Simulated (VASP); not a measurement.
Set up this calculation in VASP 6.6.1, as the native input.

```
Task                   : relaxation of cell and atoms
Functional             : PBEsol
Potentials or basis    : VASP PAW PBE potentials, release 64 (Sn_d, Te)
Cutoff                 : 500 eV
k mesh                 : 6 × 6 × 6
Occupations            : fermi-dirac, width 0.05 eV
Spin                   : no spin polarisation
Dipole correction      : no
Further INCAR settings : ALGO = Normal; EDIFF = 1e-07; IBRION = 2; EDIFFG = -0.005; NSW = 60; ISIF = 3
```

The structure of SnTe lies in POSCAR:

```
SnTe
1.0
    0.0000000000      3.6111460000      3.6111460000
    3.6111460000      0.0000000000      3.6111460000
    3.6111460000      3.6111460000      0.0000000000
Sn Te
1 1
Direct
    0.0000000000      0.0000000000      0.0000000000
    0.7500000000      0.7500000000      0.7500000000
```

One way to write it, as run:

INCAR

```
ALGO     = Normal         # electronic algorithm
EDIFF    = 1E-7           # SCF threshold, eV
EDIFFG   = -0.005         # ionic threshold
ENCUT    = 500            # plane-wave cutoff, eV
GGA      = PS             # functional
GGA_COMPAT= F            
IBRION   = 2              # ionic algorithm
ISIF     = 3              # what is computed and relaxed
ISMEAR   = -1             # smearing method
LASPH    = T              # aspherical terms in the spheres
LCHARG   = F              # write CHGCAR
LREAL    = F              # projectors in reciprocal space
LWAVE    = F              # write WAVECAR
NELM     = 120            # most SCF steps
NELMIN   = 4            
NSW      = 60             # ionic steps
PREC     = Accurate       # precision mode
SIGMA    = 0.05           # smearing width, eV
```

KPOINTS

```
k-points
0
Gamma
  6 6 6
```

Potentials or basis: VASP PAW PBE potentials, release 64 (Sn_d, Te).

Launch:

```sh
$ cat potpaw_PBE.64/Sn_d/POTCAR potpaw_PBE.64/Te/POTCAR > POTCAR
$ mpirun -np 1 vasp_std > vasp.out
```

It gave:

```json
{"Relaxed volume": "44.43 Å³/atom", "Relaxed cell": "a = 5.009 Å, b = 5.009 Å, c = 5.009 Å, α = 60.00°, β = 60.00°, γ = 60.00°", "Space group after relaxing (to 0.1 Å)": "F-43m (No. 216)", "Energy gained by relaxing": "12.0 meV/atom", "Ionic steps": "3", "Pressure after relaxing": "0.0 GPa", "Band gap on the k mesh": "0.08 eV (least direct gap 0.69 eV)"}
```

Caveat: the smearing spreads over this small gap; semilocal functionals underestimate gaps, and a narrow one can read as zero; the PAW data sets were made with another functional, which shifts forces and pressure a little; spin-orbit coupling is left out, which moves the levels of the heavy elements.

Run time: 91 s on 1 thread of Intel Xeon 8481C, with other jobs on the host, peak memory 0.24 GiB.
